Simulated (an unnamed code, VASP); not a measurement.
## Be in VASP and in the unnamed code

```
Be
1.0
     2.99952    1.73177    2.10317
    -2.99952    1.73177    2.10317
     0.00000   -3.46354    2.10317
Be
8
Direct
  0.80747 0.19253 0.50000
  0.69567 0.30433 0.00000
  0.25400 0.25400 0.25400
  0.19253 0.50000 0.80747
  0.50000 0.80747 0.19253
  0.74600 0.74600 0.74600
  0.00000 0.69567 0.30433
  0.30433 0.00000 0.69567
```

Alike in both runs: task single point; functional PBE; k mesh 9 × 9 × 9; occupations gaussian, width 0.1 eV; no spin polarisation.

|  | VASP | unnamed code |
| --- | --- | --- |
| version | VASP 6.6.1 | unnamed code |
| potentials or method | VASP PAW PBE potentials, release 64 (Be) | scalar-relativistic, plane waves, PAW |
| plane-wave cutoff (eV) | 520 | 420 |
| valence electrons in the cell | 16 | 16 |

VASP gave:

```
gap on the k mesh at the Fermi level (eV) : none
pressure (GPa)                            : 0.2
```

Question: Estimate the unnamed code's values.

Answer: gap on the k mesh at the Fermi level (eV): none; pressure (GPa): 0.0.

A gap of «none» marks a metal or a gap that the smearing closes. With one functional, cell and mesh, what is left measures potentials, basis and numerics.

How long it took:

|  | VASP | unnamed code |
| --- | --- | --- |
| wall time | not given | 20 s |
| run on | 1 core | 1 thread |
| processor | Intel Xeon 6975P-C (Granite Rapids) | Intel Xeon Platinum 8488C (Sapphire Rapids) |
| launch command | `mpirun -np 1 vasp_std > vasp.out` | `dft run input.yaml --threads 1 --pin off --max-ram 2048MiB --backend cpu --events-out ev --progress --plain --runs-dir out` |

Each run was timed once on a shared host, so it is rough. A run may also have computed things that aren't shown. The unnamed code was a development build. These times show the scale of the cost.
